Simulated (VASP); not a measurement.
Cr:

```
CELL_PARAMETERS angstrom
-1.39425 1.39425 1.39425
1.39425 -1.39425 1.39425
1.39425 1.39425 -1.39425
ATOMIC_POSITIONS crystal
Cr 0.00000 0.00000 0.00000
```

Base run:

| Property | Result |
| --- | --- |
| Program | VASP 6.6.1 |
| Functional | LDA |
| Potentials or basis | VASP PAW LDA potentials, release 64 (Cr_pv) |
| Cutoff | 500 eV |
| k mesh | 16 × 16 × 16 |
| Occupations | fermi-dirac, width 0.1 eV |
| Spin | no spin polarisation |

Its results: band gap on the k mesh zero (band 6 reaches 14.43 eV, above the bottom of band 7 at 10.73 eV); pressure 0.0 GPa.

Question: After a change of settings the same cell gave: band gap on the k mesh zero (band 6 reaches 14.55 eV, above the bottom of band 7 at 10.82 eV); pressure -1.1 GPa. Which change was it?
A. cutoff from 500 eV to 520 eV; occupations from fermi-dirac, width 0.1 eV to fermi-dirac, width 0.3 eV
B. k mesh from 16 × 16 × 16 to 4 × 4 × 4
C. cutoff from 500 eV to 520 eV; k mesh from 16 × 16 × 16 to 26 × 26 × 26
D. k mesh from 16 × 16 × 16 to 8 × 8 × 8

Answer: B.

Caveats: some runs use coarse meshes; the run has no spin polarisation.

Cost: 14 timed runs behind this (LDA single point) needed 3.3 to 48 s of wall time each (median 8.3 s), on one MPI rank of various AMD EPYC and Intel Xeon processors. Launch command: `mpirun -np 1 vasp_std > vasp.out`. The hosts were shared with other jobs, which can slow a run.
